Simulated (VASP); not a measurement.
# BP (F-43m) in VASP: a series of runs, part 2 of 3

VASP 6.6.1.

## 3. Elastic constants, PBEsol

This run uses another cell than the first one, of 10.69 Å³/atom, 0.908 times its volume.

INCAR reads:

```
SYSTEM = BP
PREC     = Accurate       ! precision mode
ENCUT    = 600            ! plane-wave cutoff, eV
EDIFF    = 1E-8           ! SCF threshold, eV
ISMEAR   = 0              ! smearing method
SIGMA    = 0.01           ! smearing width, eV
LREAL    = .False.        ! projectors in reciprocal space
LASPH    = .True.         ! aspherical terms in the spheres
NELM     = 80             ! most SCF steps
ALGO     = Normal         ! electronic algorithm
ISIF     = 3              ! what is computed and relaxed
LWAVE    = .False.        ! write WAVECAR
LCHARG   = .True.         ! write CHGCAR
GGA      = PS             ! functional
NBANDS   = 11             ! bands
IBRION   = 6              ! ionic algorithm
NFREE    = 2            
POTIM    = 0.015          ! step
NSW      = 1              ! ionic steps
```

KPOINTS reads:

```
regular mesh
0
Gamma
  10 10 10
  0 0 0
```

POSCAR reads:

```
BP
1.0
    0.0000000000      2.2030697047      2.2030697047
    2.2030697047      0.0000000000      2.2030697047
    2.2030697047      2.2030697047      0.0000000000
B P
1 1
Direct
    0.0000000000      0.0000000000      0.0000000000
    0.7500000000      0.7500000000      0.7500000000
```

Potentials or basis: VASP PAW PBE potentials, release 64 (B, P).

On the command line:

```console
cat potpaw_PBE.64/B/POTCAR potpaw_PBE.64/P/POTCAR > POTCAR
mpirun -np 1 vasp_std > vasp.out
```

OUTCAR:

```text
SYSTEM = BP
   PREC = Accurate
   ENCUT = 600
   EDIFF = 1E-8
   ISMEAR = 0
   LREAL = .False.
   LASPH = .True.
   NELM = 80
   ISIF = 3
   GGA = PS
   IBRION = 6
   NFREE = 2
   POTIM = 0.015
   NSW = 1

 ion  position               nearest neighbor table
   1  0.000  0.000  0.000-   2 1.91   2 1.91   2 1.91   2 1.91
   2  0.750  0.750  0.750-   1 1.91   1 1.91   1 1.91   1 1.91

  LATTYP: Found a face centered cubic cell.
 ALAT       =     4.4061394094

  Lattice vectors:

 A1 = (   0.0000000000,   2.2030697047,   2.2030697047)
 A2 = (   2.2030697047,   0.0000000000,   2.2030697047)
 A3 = (   2.2030697047,   2.2030697047,   0.0000000000)

Analysis of symmetry for initial positions (statically):
=====================================================================
 Subroutine PRICEL returns:
 Original cell was already a primitive cell.

 Routine SETGRP: Setting up the symmetry group for a
 face centered cubic supercell.

 Subroutine GETGRP returns: Found 24 space group operations
 (whereof 24 operations were pure point group operations)
 out of a pool of 48 trial point group operations.

The static configuration has the point symmetry T_d .

Analysis of symmetry for dynamics (positions and initial velocities):
[... 703 lines left out ...]
  -------------------------------------------------------------------------------------
  Total        2.0165746      2.0221162      2.0221162      0.0000000     -0.1755991      0.0000000
  in kB      151.0811105    151.4962826    151.4962826      0.0000000    -13.1558302      0.0000000
  external PRESSURE =     151.3578919 kB  Pullay stress =       0.0000000 kB
[... 17 lines left out ...]
  FREE ENERGIE OF THE ION-ELECTRON SYSTEM (eV)
  ---------------------------------------------------
  free  energy   TOTEN  =       -13.5958147358 eV

  energy  without entropy=      -13.5958147358  energy(sigma->0) =      -13.59581474

 INTERNAL STRAIN TENSORS FROM STRAINED CELLS
 ============================================

 INTERNAL STRAIN TENSOR FOR ION    1 for displacements in x,y,z  (eV/Angst):
          X           Y           Z          XY          YZ          ZX
  --------------------------------------------------------------------------------
  x     0.00000     0.00000     0.00000     0.00000   -11.70865     0.00000
  y     0.00000    -0.00000     0.00000     0.00000    -0.00000   -11.70869
  z     0.00000    -0.00000     0.00000   -11.70794     0.00000     0.00000

 INTERNAL STRAIN TENSORS FROM DISPLACED ATOMS
 ============================================

 INTERNAL STRAIN TENSOR FOR ION    1 for displacements in x,y,z  (eV/Angst):
          X           Y           Z          XY          YZ          ZX
  --------------------------------------------------------------------------------
  x     0.00000    -0.00000    -0.00000     0.00000   -11.71175     0.00000
  y    -0.00000     0.00000    -0.00000     0.00000     0.00000   -11.71175
  z    -0.00000    -0.00000     0.00000   -11.71175     0.00000     0.00000

 INTERNAL STRAIN TENSOR FOR ION    2 for displacements in x,y,z  (eV/Angst):
          X           Y           Z          XY          YZ          ZX
  --------------------------------------------------------------------------------
  x     0.00000     0.00000     0.00000     0.00000    11.70252     0.00000
  y    -0.00000     0.00000    -0.00000     0.00000     0.00000    11.70252
  z     0.00000     0.00000     0.00000    11.70252     0.00000     0.00000

 Eigenvectors and eigenvalues of the dynamical matrix
 ----------------------------------------------------

   1 f  =   26.224318 THz   164.772247 2PiTHz  874.749074 cm-1   108.455014 meV
             X         Y         Z           dx          dy          dz
      0.000000  0.000000  0.000000    -0.860983    0.000000    0.000000
      3.304605  3.304605  3.304605     0.508633    0.000000    0.000000
[... 21 lines left out ...]
   6 f/i=    0.000650 THz     0.004086 2PiTHz    0.021691 cm-1     0.002689 meV
             X         Y         Z           dx          dy          dz
      0.000000  0.000000  0.000000     0.000000   -0.508633    0.000000
      3.304605  3.304605  3.304605     0.000000   -0.860983    0.000000

--------------------------------------------------------------------------------------------------------

 ELASTIC MODULI CONTR FROM IONIC RELAXATION (kBar)
 Direction    XX          YY          ZZ          XY          YZ          ZX
 --------------------------------------------------------------------------------
 XX          -0.0000      0.0000      0.0000     -0.0000      0.0000     -0.0000
 YY           0.0000     -0.0000      0.0000     -0.0000     -0.0000      0.0000
 ZZ           0.0000      0.0000     -0.0000      0.0000     -0.0000     -0.0000
 XY          -0.0000     -0.0000      0.0000   -455.3643     -0.0000      0.0000
 YZ           0.0000     -0.0000     -0.0000     -0.0000   -455.3643     -0.0000
 ZX          -0.0000      0.0000     -0.0000      0.0000     -0.0000   -455.3643
 --------------------------------------------------------------------------------

 TOTAL ELASTIC MODULI (kBar)
 Direction    XX          YY          ZZ          XY          YZ          ZX
 --------------------------------------------------------------------------------
 XX        3956.4518   1151.3539   1151.3539     -0.0000      0.0000     -0.0000
 YY        1151.3539   3956.4518   1151.3539     -0.0000     -0.0000      0.0000
 ZZ        1151.3539   1151.3539   3956.4518      0.0000     -0.0000     -0.0000
 XY          -0.0000     -0.0000      0.0000   2135.4400     -0.0000      0.0000
 YZ           0.0000     -0.0000     -0.0000     -0.0000   2135.4400     -0.0000
 ZX          -0.0000      0.0000     -0.0000      0.0000     -0.0000   2135.4400
 --------------------------------------------------------------------------------
```

OSZICAR:

```text
N       E                     dE             d eps       ncg     rms          rms(c)
DAV:   1     0.116734037586E+02    0.11673E+02   -0.45695E+03  1034   0.756E+02
DAV:   2    -0.138145120395E+02   -0.25488E+02   -0.24239E+02  1372   0.121E+02
DAV:   3    -0.145053061346E+02   -0.69079E+00   -0.68883E+00  1304   0.173E+01
[... 175 lines left out ...]
DAV:   2    -0.135959010814E+02   -0.90620E-03   -0.10958E-02  4566   0.741E-01    0.126E-01
DAV:   3    -0.135958149260E+02    0.86155E-04   -0.17663E-04  4276   0.870E-02    0.223E-02
DAV:   4    -0.135958155505E+02   -0.62449E-06   -0.13735E-05  4688   0.273E-02    0.547E-03
DAV:   5    -0.135958147268E+02    0.82371E-06   -0.19098E-06  4365   0.782E-03    0.127E-03
DAV:   6    -0.135958147358E+02   -0.90524E-08   -0.31826E-07  4587   0.346E-03    0.575E-04
DAV:   7    -0.135958147358E+02    0.16485E-10   -0.18076E-08  3460   0.863E-04
  17 F= -.13595815E+02 E0= -.13595815E+02  d E =-.168306E-40
```

stdout:

```text
POSCAR found type information on POSCAR B P
 POSCAR found :  2 types and       2 ions
 scaLAPACK will be used
 -----------------------------------------------------------------------------
|                                                                             |
|                                                                             |
|     You enforced a specific xc type in the INCAR file but a different       |
|     I HOPE YOU KNOW WHAT YOU ARE DOING!                                     |
[... 32 lines left out ...]
 Finite differences progress:
 bond charge predicted
 Finite differences progress:
 bond charge predicted
 Finite differences progress:
 bond charge predicted
 Finite differences progress:
 bond charge predicted
 Finite differences progress:
 bond charge predicted
 Finite differences progress:
 bond charge predicted
 Finite differences progress:
```

Wall time 11 min (1 thread of AMD EPYC 9R45 (Zen 5), shared host); peak memory 0.23 GiB.

Results:

| Property | Result |
| --- | --- |
| Elastic constants C11, C12, C44 | 411, 130, 214 GPa |
| Voigt bulk modulus | 224 GPa |
| Highest phonon frequency at Γ, LO-TO splitting left out | 875 cm⁻¹ |

Phonon frequencies in cm⁻¹ (negative: imaginary):
```tsv
q point	frequencies
(0.000, 0.000, 0.000)	0 0 0 875 875 875
```

Elastic tensor in Voigt notation (GPa, in the Cartesian axes of the cell as first typed):
```
411 130 130   0   0   0
130 411 130   0   0   0
130 130 411   0   0   0
  0   0   0 214   0   0
  0   0   0   0 214   0
  0   0   0   0   0 214
```

Clamped-ion elastic tensor (GPa):
```
411 130 130   0   0   0
130 411 130   0   0   0
130 130 411   0   0   0
  0   0   0 259   0   0
  0   0   0   0 259   0
  0   0   0   0   0 259
```

Note on the elastic constants: the cell is under a pressure of 15.1 GPa, the mean of the first three numbers on the first "in kB" line of OUTCAR. That line isn't among those quoted here. By the convention of its IBRION = 6 tables, VASP leaves the pressure out of the nine constants of the upper-left block (C11, C12, …, C33). The slopes of stress against strain, which give the moduli and decide stability, include it. So 15.1 GPa was added to those nine, and the others, such as C44, are unchanged. That makes C11 411 GPa in place of 396, and the Voigt bulk modulus 224 GPa in place of 209. The table in the OUTCAR excerpt is as VASP printed it.

Caveat: the cell is under stress, which shifts elastic constants; the PAW data sets were made with another functional, which shifts forces and pressure a little.

## 4. Vibrations by perturbation theory, PBEsol

This run uses another cell than the first one, of 11.48 Å³/atom, 0.975 times its volume.

INCAR reads:

```
PREC = Accurate ; ENCUT = 520
EDIFF = 1E-8 ; ISMEAR = 0
SIGMA = 0.01 ; LREAL = False
LASPH = True ; NELM = 60
ALGO = Normal ; ISIF = 2
LWAVE = False ; LCHARG = False
GGA = PS ; IBRION = 8
NSW = 1 ; LEPSILON = True
```

KPOINTS reads:

```
regular mesh
0
Gamma
  10 10 10
```

POSCAR reads:

```
BP
1.0
    0.0000000000      2.2557111197      2.2557111197
    2.2557111197      0.0000000000      2.2557111197
    2.2557111197      2.2557111197      0.0000000000
B P
1 1
Direct
    0.0000000000      0.0000000000      0.0000000000
    0.7500000000      0.7500000000      0.7500000000
```

Potentials or basis: VASP PAW PBE potentials, release 64 (B, P).

On the command line:

```console
cat potpaw_PBE.64/B/POTCAR potpaw_PBE.64/P/POTCAR > POTCAR
mpirun -np 1 vasp_std > vasp.out
```

OUTCAR:

```text
PREC = Accurate
   ENCUT = 520
   EDIFF = 1E-8
   ISMEAR = 0
   LREAL = False
   LASPH = True
   NELM = 60
   ISIF = 2
   GGA = PS
   IBRION = 8
   NSW = 1
   LEPSILON = True

 ion  position               nearest neighbor table
   1  0.000  0.000  0.000-   2 1.95   2 1.95   2 1.95   2 1.95
   2  0.750  0.750  0.750-   1 1.95   1 1.95   1 1.95   1 1.95

  LATTYP: Found a face centered cubic cell.
 ALAT       =     4.5114222394

  Lattice vectors:

 A1 = (   0.0000000000,   2.2557111197,   2.2557111197)
 A2 = (   2.2557111197,   0.0000000000,   2.2557111197)
 A3 = (   2.2557111197,   2.2557111197,   0.0000000000)

Analysis of symmetry for initial positions (statically):
=====================================================================
 Subroutine PRICEL returns:
 Original cell was already a primitive cell.

 Routine SETGRP: Setting up the symmetry group for a
[... 562 lines left out ...]

 SECOND DERIVATIVES (NOT SYMMETRIZED)
 ------------------------------------
               1X          1Y          1Z          2X          2Y          2Z
  1X   -19.599680    0.000000    0.000000   19.599680    0.000000    0.000000
  1Y     0.000000  -19.599680    0.000000    0.000000   19.599680    0.000000
  1Z     0.000000    0.000000  -19.599680    0.000000    0.000000   19.599680
  2X    19.599849    0.000000    0.000000  -19.599849    0.000000    0.000000
  2Y     0.000000   19.599849    0.000000    0.000000  -19.599849    0.000000
  2Z     0.000000    0.000000   19.599849    0.000000    0.000000  -19.599849

 Eigenvectors and eigenvalues of the dynamical matrix
 ----------------------------------------------------

   1 f  =   24.448619 THz   153.615201 2PiTHz  815.518135 cm-1   101.111317 meV
             X         Y         Z           dx          dy          dz
      0.000000  0.000000  0.000000     0.046473    0.845918    0.153402
      3.383567  3.383567  3.383567    -0.027456   -0.499763   -0.090629
[... 21 lines left out ...]
   6 f/i=    0.000046 THz     0.000290 2PiTHz    0.001539 cm-1     0.000191 meV
             X         Y         Z           dx          dy          dz
      0.000000  0.000000  0.000000     0.376919    0.332533    0.078002
      3.383567  3.383567  3.383567     0.637988    0.562858    0.132029

--------------------------------------------------------------------------------------------------------

 MACROSCOPIC STATIC DIELECTRIC TENSOR IONIC CONTRIBUTION
 ------------------------------------------------------
           0.126005    -0.000000    -0.000000
          -0.000000     0.126005    -0.000000
          -0.000000    -0.000000     0.126005
 ------------------------------------------------------

 ELASTIC MODULI CONTR FROM IONIC RELAXATION (kBar)
 Direction    XX          YY          ZZ          XY          YZ          ZX
 --------------------------------------------------------------------------------
 XX          -0.0000     -0.0000     -0.0000     -0.0000      0.0000     -0.0000
 YY          -0.0000     -0.0000     -0.0000     -0.0000     -0.0000      0.0000
 ZZ          -0.0000     -0.0000     -0.0000      0.0000     -0.0000     -0.0000
 XY          -0.0000     -0.0000      0.0000   -226.4820      0.0000      0.0000
 YZ           0.0000     -0.0000     -0.0000      0.0000   -226.4820      0.0000
 ZX          -0.0000      0.0000     -0.0000      0.0000      0.0000   -226.4820
 --------------------------------------------------------------------------------

 PIEZOELECTRIC TENSOR IONIC CONTR  for field in x, y, z        (C/m^2)
          XX          YY          ZZ          XY          YZ          ZX
  --------------------------------------------------------------------------------
  x    -0.00000     0.00000     0.00000    -0.00000     0.15896     0.00000
  y     0.00000    -0.00000     0.00000     0.00000    -0.00000     0.15896
  z     0.00000     0.00000    -0.00000     0.15896    -0.00000    -0.00000
```

OSZICAR:

```text
N       E                     dE             d eps       ncg     rms          rms(c)
DAV:   1     0.102495270267E+02    0.10250E+02   -0.42214E+03   752   0.911E+02
[... 151 lines left out ...]
RMM:   5    -0.407046007922E-01    0.36701E-04    0.22244E-07  4633   0.767E-03    0.400E-03
RMM:   6    -0.406980841757E-01    0.65166E-05    0.32923E-06  4555   0.119E-03    0.243E-03
RMM:   7    -0.406980196686E-01    0.64507E-07    0.19606E-07  4597   0.672E-04    0.107E-04
RMM:   8    -0.406971847056E-01    0.83496E-06    0.16896E-07  4700   0.132E-04    0.266E-05
RMM:   9    -0.406970700323E-01    0.11467E-06    0.37707E-08  4783   0.406E-05    0.639E-06
RMM:  10    -0.406971064506E-01   -0.36418E-07   -0.59996E-08  4790   0.107E-05    0.969E-06
RMM:  11    -0.406970981368E-01    0.83138E-08   -0.21646E-08  4208   0.357E-06    0.955E-07
 Linear response finished
```

It took 4 min on 1 thread of Intel Xeon Platinum 8259CL at 2.50GHz (Skylake/Cascade Lake), shared host; peak memory 0.2 GiB.

What came out:

- Electronic dielectric tensor (diagonal): 9.43
- Born charges (mean of the diagonal): B -0.56; P +0.56 e
- Highest phonon frequency at Γ, LO-TO splitting left out: 816 cm⁻¹

Phonon frequencies in cm⁻¹ (negative: imaginary):
```csv
q point,frequencies
"(0.000, 0.000, 0.000)",0 0 0 816 816 816
```

Electronic dielectric tensor:
```
9.43 0.00 0.00
0.00 9.43 0.00
0.00 0.00 9.43
```

Born effective charge tensors (e):
atom 1, B
```
-0.56  0.00  0.00
 0.00 -0.56  0.00
 0.00  0.00 -0.56
```
atom 2, P
```
0.56 0.00 0.00
0.00 0.56 0.00
0.00 0.00 0.56
```

Caveat: the cell wasn't relaxed at this level first, which shifts response properties; the PAW data sets were made with another functional, which shifts forces and pressure a little.

(Continued in part 3 of 3.)
